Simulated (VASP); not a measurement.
# Fe (Fd-3m) in VASP: a series of runs

Fe is run at these levels: PBEsol; tasks: single point.

Program: VASP 6.6.1. These are calculated values, not measurements. Logs are shortened: lines on timing, memory, paths and dates and some standing lists are left out, and cuts for length are marked.

### 1 The cell of the first run

The structure is cubic, space group Fd-3m (No. 227). Conventional cell: a = 4.868 Å, b = 4.868 Å, c = 4.868 Å, α = 90.00°, β = 90.00°, γ = 90.00°. Fe (site symmetry -43m) has 4 Fe at 2.11 Å within 2.8 Å.

### 2 Single point, PBEsol, collinear spin, ferromagnetic start (volume scaled by 1.04)

File INCAR:

```
SYSTEM = Fe
ALGO = Normal ; EDIFF = 1E-6
ENCUT = 520 ; GGA = PS
ISIF = 2 ; ISMEAR = -1
ISPIN = 2 ; LASPH = .TRUE.
LCHARG = .FALSE. ; LMAXMIX = 4
LORBIT = 11 ; LREAL = .FALSE.
LWAVE = .FALSE. ; MAGMOM = 2.5 2.5
NBANDS = 19 ; NELM = 150
PREC = Accurate ; SIGMA = 0.05
```

File KPOINTS:

```
k-points
0
G
  13 13 13
  0 0 0
```

File POSCAR:

```
Fe
1.0
    0.0000000000      2.4340212161      2.4340212161
    2.4340212161      0.0000000000      2.4340212161
    2.4340212161      2.4340212161      0.0000000000
Fe
2
Direct
    0.1250000000      0.1250000000      0.1250000000
    0.8750000000      0.8750000000      0.8750000000
```

Potentials or basis: VASP PAW PBE potentials, release 64 (Fe).

Started as:

```bash
> cat potpaw_PBE.64/Fe/POTCAR > POTCAR
> mpirun -np 1 vasp_std > vasp.out
```

OUTCAR:

```text
SYSTEM = Fe
   EDIFF = 1E-6
   ENCUT = 520
   GGA = PS
   ISIF = 2
   ISMEAR = -1
   ISPIN = 2
   LASPH = .TRUE.
   LORBIT = 11
   LREAL = .FALSE.
   NELM = 150
   PREC = Accurate

 ion  position               nearest neighbor table
   1  0.125  0.125  0.125-   2 2.11   2 2.11   2 2.11   2 2.11
   2  0.875  0.875  0.875-   1 2.11   1 2.11   1 2.11   1 2.11

  LATTYP: Found a face centered cubic cell.
 ALAT       =     4.8680424322

  Lattice vectors:

 A1 = (   0.0000000000,   2.4340212161,   2.4340212161)
 A2 = (   2.4340212161,   0.0000000000,   2.4340212161)
 A3 = (   2.4340212161,   2.4340212161,   0.0000000000)

Analysis of symmetry for initial positions (statically):
=====================================================================
 Subroutine PRICEL returns:
 Original cell was already a primitive cell.

 Routine SETGRP: Setting up the symmetry group for a
 face centered cubic supercell.

 Subroutine GETGRP returns: Found 48 space group operations
 (whereof 12 operations were pure point group operations)
 out of a pool of 48 trial point group operations.

The static configuration has the point symmetry D_3d.
 The point group associated with its full space group is O_h .

Analysis of symmetry for dynamics (positions and initial velocities):
=====================================================================
 Subroutine PRICEL returns:
 Original cell was already a primitive cell.

 Routine SETGRP: Setting up the symmetry group for a
 face centered cubic supercell.

 Subroutine GETGRP returns: Found 48 space group operations
 (whereof 12 operations were pure point group operations)
 out of a pool of 48 trial point group operations.

The dynamic configuration has the point symmetry D_3d.
 The point group associated with its full space group is O_h .

Analysis of structural, dynamic, and magnetic symmetry:
=====================================================================
 Subroutine PRICEL returns:
 Original cell was already a primitive cell.

 Routine SETGRP: Setting up the symmetry group for a
 face centered cubic supercell.

 Subroutine GETGRP returns: Found 48 space group operations
 (whereof 12 operations were pure point group operations)
 out of a pool of 48 trial point group operations.

The overall configuration has the point symmetry D_3d.
 The point group associated with its full space group is O_h .

 Subroutine INISYM returns: Found 48 space group operations
 (whereof 12 operations are pure point group operations),
 and found     1 'primitive' translations

----------------------------------------------------------------------------------------

                                     Primitive cell

  volume of cell :      28.8405

  direct lattice vectors                    reciprocal lattice vectors
     0.000000000  2.434021216  2.434021216    -0.205421381  0.205421381  0.205421381
     2.434021216  0.000000000  2.434021216     0.205421381 -0.205421381  0.205421381
     2.434021216  2.434021216  0.000000000     0.205421381  0.205421381 -0.205421381

  length of vectors
     3.442225815  3.442225815  3.442225815     0.355800269  0.355800269  0.355800269

  position of ions in fractional coordinates (direct lattice)
     0.125000000  0.125000000  0.125000000
     0.875000000  0.875000000  0.875000000

  ion indices of the primitive-cell ions
   primitive index   ion index
                 1           1
                 2           2

----------------------------------------------------------------------------------------

 KPOINTS: k-points

Automatic generation of k-mesh.
 Grid dimensions read from file:
 generate k-points for:   13   13   13

 Generating k-lattice:

  Cartesian coordinates                     Fractional coordinates (reciprocal lattice)
    -0.015801645  0.015801645  0.015801645     0.076923077  0.000000000  0.000000000
     0.015801645 -0.015801645  0.015801645     0.000000000  0.076923077  0.000000000
     0.015801645  0.015801645 -0.015801645     0.000000000  0.000000000  0.076923077

  Length of vectors
     0.027369251  0.027369251  0.027369251

  Shift w.r.t. Gamma in fractional coordinates (k-lattice)
     0.000000000  0.000000000  0.000000000

 Subroutine IBZKPT returns following result:
 ===========================================

 Found     84 irreducible k-points:

 Following reciprocal coordinates:
            Coordinates               Weight
  0.000000  0.000000  0.000000      1.000000
  0.076923  0.000000  0.000000      8.000000
  0.153846  0.000000  0.000000      8.000000
  0.230769  0.000000  0.000000      8.000000
  0.307692  0.000000  0.000000      8.000000
  0.384615  0.000000  0.000000      8.000000
[... 16 lines left out ...]
  0.384615  0.153846  0.000000     24.000000
  0.461538  0.153846  0.000000     24.000000
 [... further k-points ...]
   k-points           NKPTS =     84   k-points in BZ     NKDIM =     84   number of bands    NBANDS=     19
   number of dos      NEDOS =    301   number of ions     NIONS =      2
   total plane-waves  NPLWV =  21952
   dimension x,y,z NGX =    28 NGY =   28 NGZ =   28
   dimension x,y,z NGXF=    56 NGYF=   56 NGZF=   56
   ions per type =               2
   NGX,Y,Z   is equivalent  to a cutoff of  13.52, 13.52, 13.52 a.u.
   NGXF,Y,Z  is equivalent  to a cutoff of  27.05, 27.05, 27.05 a.u.
 SYSTEM =  Fe
   PREC   = accura    normal or accurate (medium, high low for compatibility)
   ISTART =      0    job   : 0-new  1-cont  2-samecut
   ICHARG =      2    charge: 1-file 2-atom 10-const
   ISPIN  =      2    spin polarized calculation?
   LNONCOLLINEAR =      F non collinear calculations
   LSORBIT =      F    spin-orbit coupling
   LASPH  =      T    aspherical Exc in radial PAW
   ENCUT  =  520.0 eV  38.22 Ry    6.18 a.u.   6.40  6.40  6.40*2*pi/ulx,y,z
   NELM   =    150;   NELMIN=  2; NELMDL= -5     # of ELM steps
   EDIFF  = 0.1E-05   stopping-criterion for ELM
   LREAL  =      F    real-space projection
   EDIFFG = 0.1E-04   stopping-criterion for IOM
   NSW    =      0    number of steps for IOM
   IBRION =     -1    ionic relax: 0-MD 1-quasi-New 2-CG
   NFREE  =      0    steps in history (QN), initial steepest desc. (CG)
   ISIF   =      2    stress and relaxation
   ISYM   =      2    0-nonsym 1-usesym 2-fastsym
   POTIM  = 0.5000    time-step for ionic-motion
   TEBEG  =    0.0;   TEEND  =   0.0 temperature during run
   PSTRESS=    0.0 pullay stress
   NELECT =      16.0000    total number of electrons
   NUPDOWN=      -1.0000    fix difference up-down
   EMIN   =  10.00;   EMAX   =-10.00  energy-range for DOS
   EFERMI =   0.00;   METHOD = LEGACY
   ISMEAR =    -1;   SIGMA  =   0.05  broadening in eV -4-tet -1-fermi 0-gaus
   EFERMI_NEDOS =   21; number of points for ismear=-14 and -15
   IALGO  =     38    algorithm
   IMIX   =      4    mixing-type and parameters
     AMIX     =   0.40;   BMIX     =  1.00
     AMIX_MAG =   1.60;   BMIX_MAG =  1.00
  volume/ion in A,a.u.               =      14.42        97.31
  Fermi-wavevector in a.u.,A,eV,Ry     =   1.345180  2.542022 24.619875  1.809510
  Thomas-Fermi vector in A             =   2.473114
   LORBIT       =     11    0 simple, 1 ext, 2 COOP (PROOUT), +10 PAW based schemes
   GGA     = PS    functional components
   LHFCALC =     F    Hartree Fock is set to
   AEXX    =    0.0000 exact exchange contribution
   IVDW    =     0    specifies the selected vdW correction
   LEPSILON=     F    determine dielectric tensor
   LRPA    =     F    only Hartree local field effects (RPA)
 spin polarized calculation
  energy-cutoff  :      520.00
  volume of cell :       28.84
 maximum number of plane-waves:       793
 NGX is ok and might be reduce to    28
   NGX = 13   NGY = 13   NGZ = 13

 number of electron      16.0000008 magnetization      -0.0021192

 number of electron      16.0000008 magnetization       0.0011056

 Free energy of the ion-electron system (eV)
  ---------------------------------------------------
  ext. energy  EPLUGINS =         0.00000000
  ---------------------------------------------------
  free energy    TOTEN  =       -15.28730564 eV

  energy without entropy =      -15.26687592  energy(sigma->0) =      -15.27709078

 E-fermi :   3.4436     XC(G=0): -11.7052

 val. band max:        3.4408484060   @ k =   0.3846   0.0000   0.0000
 cond. band min:       3.4603762477   @ k =   0.2308   0.2308   0.0000
 fundamental gap:      0.0195278418
 Fermi energy:         3.4436029620

 spin component 1

 k-point     1 :       0.0000    0.0000    0.0000
  band No.  band energies     occupation
      1      -3.2502      1.00000
      2       0.6928      1.00000
      3       0.6928      1.00000
      4       0.9986      1.00000
      5       0.9986      1.00000
      6       0.9986      1.00000
[... 11 lines left out ...]
     18      19.2524      0.00000
     19      20.4885      0.00000
[... 485 lines left out ...]
 k-point    24 :       0.4615    0.1538    0.0000
  band No.  band energies     occupation
      1      -0.1976      1.00000
      2       0.1743      1.00000
      3       0.9392      1.00000
      4       1.0072      1.00000
      5       1.2014      1.00000
      6       1.6219      1.00000
[... 11 lines left out ...]
     18      21.8298      0.00000
     19      23.5208      0.00000

 [... further k-points ...]

 spin component 2

 k-point     1 :       0.0000    0.0000    0.0000
  band No.  band energies     occupation
      1      -3.2502      1.00000
      2       0.6934      1.00000
      3       0.6934      1.00000
      4       0.9988      1.00000
      5       0.9988      1.00000
      6       0.9988      1.00000
[... 11 lines left out ...]
     18      19.2519      0.00000
     19      20.4882      0.00000
[... 485 lines left out ...]
 k-point    24 :       0.4615    0.1538    0.0000
  band No.  band energies     occupation
      1      -0.1975      1.00000
      2       0.1746      1.00000
      3       0.9395      1.00000
      4       1.0075      1.00000
      5       1.2018      1.00000
      6       1.6223      1.00000
[... 11 lines left out ...]
     18      21.8298      0.00000
     19      23.5209      0.00000

 [... further k-points ...]
[... 5 lines left out ...]
  --------------------------------------------------------------------------------------
  -------------------------------------------------------------------------------------
  Total       -1.3673642     -1.3673642     -1.3673642     -0.0000000     -0.0000000      0.0000000
  in kB      -75.9611838    -75.9611838    -75.9611838     -0.0000000     -0.0000000      0.0000000
  external PRESSURE =     -75.9611838 kB  Pullay stress =       0.0000000 kB

 VOLUME and BASIS-vectors are now :
 -----------------------------------------------------------------------------
  energy-cutoff  :      520.00
  volume of cell :       28.84
      direct lattice vectors                 reciprocal lattice vectors
     0.000000000  2.434021216  2.434021216    -0.205421381  0.205421381  0.205421381
     2.434021216  0.000000000  2.434021216     0.205421381 -0.205421381  0.205421381
     2.434021216  2.434021216  0.000000000     0.205421381  0.205421381 -0.205421381

 POSITION                                       TOTAL-FORCE (eV/Angst)
 -----------------------------------------------------------------------------------
      0.60851      0.60851      0.60851        -0.000000      0.000000      0.000000
      4.25954      4.25954      4.25954         0.000000     -0.000000     -0.000000
 -----------------------------------------------------------------------------------
    total drift:                                0.000000     -0.000000     -0.000000

  FREE ENERGIE OF THE ION-ELECTRON SYSTEM (eV)
  ---------------------------------------------------
  free  energy   TOTEN  =       -15.2873056357 eV

  energy  without entropy=      -15.2668759229  energy(sigma->0) =      -15.27709078

 total charge

# of ion       s       p       d       tot
------------------------------------------
    1        0.588   0.441   6.459   7.489
    2        0.588   0.441   6.459   7.489
--------------------------------------------------
tot          1.177   0.883  12.919  14.978

 magnetization (x)

# of ion       s       p       d       tot
------------------------------------------
    1       -0.000  -0.000   0.000   0.000
    2       -0.000  -0.000   0.000   0.000
--------------------------------------------------
tot         -0.000  -0.000   0.001   0.001
```

It took 66 s on 1 thread of Intel Xeon 6975P-C, shared host; peak memory 0.21 GiB.

What came out:

* Free energy: -15.2873 eV
* Pressure: -7.6 GPa
* Band gap on the k mesh: zero (filled and empty bands overlap)
* Net moment: 0.00 μB per cell
* Valence electrons inside the program's atomic spheres: Fe 7.49

Caveat: the cell differs from its parent crystal (volume scaled by 1.04); the starting moments collapsed, and a magnetic state may lie lower; the PAW data sets were made with another functional, which shifts forces and pressure a little.

### 3 Single point, PBEsol, collinear spin, ferromagnetic start (volume scaled by 1.08)

File INCAR:

```
  ALGO = Normal
  EDIFF = 1E-6
  ENCUT = 520
  GGA = PS
  ISIF = 2
  ISMEAR = -1
  ISPIN = 2
  LASPH = True
  LCHARG = False
  LMAXMIX = 4
  LORBIT = 11
  LREAL = False
  LWAVE = False
  MAGMOM = 2.5 2.5
  NBANDS = 19
  NELM = 150
  PREC = Accurate
  SIGMA = 0.05
```

File KPOINTS:

```
k-points
0
Gamma
  13 13 13
```

File POSCAR:

```
Fe
1.0
    0.0000000000      2.4648348823      2.4648348823
    2.4648348823      0.0000000000      2.4648348823
    2.4648348823      2.4648348823      0.0000000000
Fe
2
Direct
    0.1250000000      0.1250000000      0.1250000000
    0.8750000000      0.8750000000      0.8750000000
```

Potentials or basis: VASP PAW PBE potentials, release 64 (Fe).

Started as:

```bash
> cat potpaw_PBE.64/Fe/POTCAR > POTCAR
> mpirun -np 1 vasp_std > vasp.out
```

Wall time 69 s (1 thread of Intel Xeon 6975P-C, shared host); peak memory 0.22 GiB.

It converged, with:

```yaml
Free_energy: -15.2176 eV
Pressure: -12.3 GPa
Band_gap_on_the_k_mesh: zero (filled and empty bands overlap)
Net_moment: 0.00 μB per cell
Valence_electrons_inside_the_program's_atomic_spheres: Fe 7.42
```

Levels at points of the mesh, in eV from the Fermi level:
Spin up:
| k point | band 4 | band 5 | band 6 | band 7 | band 8 | band 9 | band 10 | band 11 | band 12 | band 13 |
| --- | --- | --- | --- | --- | --- | --- | --- | --- | --- | --- |
| (0.00, 0.00, 0.00) | -2.34 | -2.34 | -2.34 | -0.37 | -0.37 | -0.37 | 1.18 | 1.18 | 13.92 | 13.92 |
Spin down:
```csv
k point,band 6,band 7,band 8,band 9,band 10,band 11
"(0.00, 0.00, 0.00)",-2.34,-0.37,-0.37,-0.37,1.18,1.18
```

Caveat: the cell differs from its parent crystal (volume scaled by 1.08); the starting moments collapsed, and a magnetic state may lie lower; the PAW data sets were made with another functional, which shifts forces and pressure a little.

### 4 Single point, PBEsol, collinear spin, ferromagnetic start (volume scaled by 1.12)

File INCAR:

```
ALGO = Normal
EDIFF = 1E-6
ENCUT = 520
GGA = PS
ISIF = 2
ISMEAR = -1
ISPIN = 2
LASPH = T
LCHARG = F
LMAXMIX = 4
LORBIT = 11
LREAL = F
LWAVE = F
MAGMOM = 2.5 2.5
NBANDS = 19
NELM = 150
PREC = Accurate
SIGMA = 0.05
```

KPOINTS is that of step 3.

File POSCAR:

```
Fe
1.0
    0.0000000000      2.4948968071      2.4948968071
    2.4948968071      0.0000000000      2.4948968071
    2.4948968071      2.4948968071      0.0000000000
Fe
2
Direct
    0.1250000000      0.1250000000      0.1250000000
    0.8750000000      0.8750000000      0.8750000000
```

Started as:

```bash
> cat potpaw_PBE.64/Fe/POTCAR > POTCAR
> mpirun -np 1 vasp_std > vasp.out
```

It took 75 s on 1 thread of Intel Xeon 6975P-C, shared host; peak memory 0.22 GiB.

The run converged. Its results:

```
Free energy                                           : -15.1186 eV
Pressure                                              : -16.1 GPa
Band gap on the k mesh                                : zero (filled and empty bands overlap)
Net moment                                            : 0.00 μB per cell
Valence electrons inside the program's atomic spheres : Fe 7.35
```

Levels at points of the mesh, in eV from the Fermi level:
Spin up:
```
           k point  band 6  band 7  band 8  band 9  band 10  band 11
(0.00, 0.00, 0.00)   -2.25   -0.36   -0.36   -0.36     1.11     1.11
```
Spin down:
```csv
k point,band 6,band 7,band 8,band 9,band 10,band 11
"(0.00, 0.00, 0.00)",-2.25,-0.36,-0.36,-0.36,1.12,1.12
```

Caveat: the cell differs from its parent crystal (volume scaled by 1.12); the starting moments collapsed, and a magnetic state may lie lower; the PAW data sets were made with another functional, which shifts forces and pressure a little.

### 5 Single point, PBEsol

This run uses another cell than the first one, of 13.88 Å³/atom, 0.963 times its volume.

File INCAR:

```
SYSTEM = Fe
ALGO = Normal
EDIFF = 1E-6
ENCUT = 600
GGA = PS
GGA_COMPAT = .False.
ISIF = 2
ISMEAR = -1
LASPH = .True.
LCHARG = .False.
LREAL = .False.
LWAVE = .False.
NBANDS = 23
NELM = 120
PREC = Accurate
SIGMA = 0.1
```

File KPOINTS:

```
k-points
0
Gamma
  11 11 11
  0 0 0
```

File POSCAR:

```
Fe
1.0
    0.0000000000      2.4033847399      2.4033847399
    2.4033847399      0.0000000000      2.4033847399
    2.4033847399      2.4033847399      0.0000000000
Fe
2
Direct
    0.1250000000      0.1250000000      0.1250000000
    0.8750000000      0.8750000000      0.8750000000
```

Potentials or basis: VASP PAW PBE potentials, release 64 (Fe_sv).

Started as:

```bash
> cat potpaw_PBE.64/Fe_sv/POTCAR > POTCAR
> mpirun -np 1 vasp_std > vasp.out
```

It took 53 s on 1 thread of Intel Xeon Platinum 8375C at 2.90GHz (Ice Lake), shared host; peak memory 0.17 GiB.

The run converged. Its results:

- Free energy: -15.5014 eV
- Pressure: -2.9 GPa
- Band gap on the k mesh: zero (band 16 reaches 9.19 eV, above the bottom of band 17 at 8.48 eV)

Levels at points of the mesh, in eV from the Fermi level:
| k point | band 13 | band 14 | band 15 | band 16 | band 17 | band 18 | band 19 | band 20 |
| --- | --- | --- | --- | --- | --- | --- | --- | --- |
| (0.00, 0.00, 0.00) | -2.57 | -2.57 | -0.42 | -0.42 | -0.42 | 1.33 | 1.33 | 14.63 |

Caveat: the PAW data sets were made with another functional, which shifts forces and pressure a little; the run has no spin polarisation.

[end of part 1 of 2]
